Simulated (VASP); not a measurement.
Set up this calculation in VASP 6.6.1, as the native input.

```yaml
Task: single point
Functional: PBEsol
Dispersion: D4
Potentials_or_basis: VASP PAW PBE potentials, release 64 (S, Mo_sv)
Cutoff: 400 eV
k_mesh: 9 × 9 × 1
Occupations: gaussian, width 0.04 eV
Spin: no spin polarisation
Dipole_correction: yes
Further_INCAR_settings: ALGO = Normal; EDIFF = 1e-06; NBANDS = 49; NELMDL = -8
```

The structure of MoS2 lies in POSCAR:

```
MoS2
1.0
    0.0000000284      5.4129525108      0.0000000000
   -4.6877543980     -2.7064762308      0.0000000000
    0.0000000000      0.0000000000     24.6196809413
S Mo
6 3
Direct
    0.3313020109      0.8331491179      0.5837449116
    0.0018471069      0.1686979891      0.5837449116
    0.6668508821      0.4981528931      0.5837449116
    0.3328836216      0.8333237197      0.7113685649
    0.0004400981      0.1671163784      0.7113685649
    0.6666762803      0.4995599019      0.7113685649
    0.6667646455      0.1663443137      0.6479099673
    0.3336556863      0.5004203318      0.6479099673
   -0.0004203318      0.8332353545      0.6479099673
```

One way to write it, as run:

INCAR

```
  PREC = Accurate
  ENCUT = 400
  EDIFF = 1E-6
  ISMEAR = 0
  SIGMA = 0.04
  LREAL = False
  LASPH = True
  NELM = 120
  ALGO = Normal
  ISIF = 2
  LWAVE = False
  LCHARG = False
  LDIPOL = True
  IDIPOL = 3
  DIPOL = 0.5 0.5 0.648
  GGA = PS
  IVDW = 13
  NBANDS = 49
  GGA_COMPAT = False
  NELMDL = -8
```

KPOINTS

```
Automatic mesh
0
Gamma
  9 9 1
```

Potentials or basis: VASP PAW PBE potentials, release 64 (S, Mo_sv).

The run is started by

```sh
$ cat potpaw_PBE.64/S/POTCAR potpaw_PBE.64/Mo_sv/POTCAR > POTCAR
$ mpirun -np 1 vasp_std > vasp.out
```

Results of the run:

```json
{
 "Largest force": "0.342 eV/Å",
 "Band gap on the k mesh": "1.88 eV",
 "Dispersion energy per atom": "-0.171 eV"
}
```

Caveat: the PAW data sets were made with another functional, which shifts forces and pressure a little.

Run time: 24 min on 1 thread of Intel Xeon 8259CL, with other jobs on the host, peak memory 0.63 GiB.
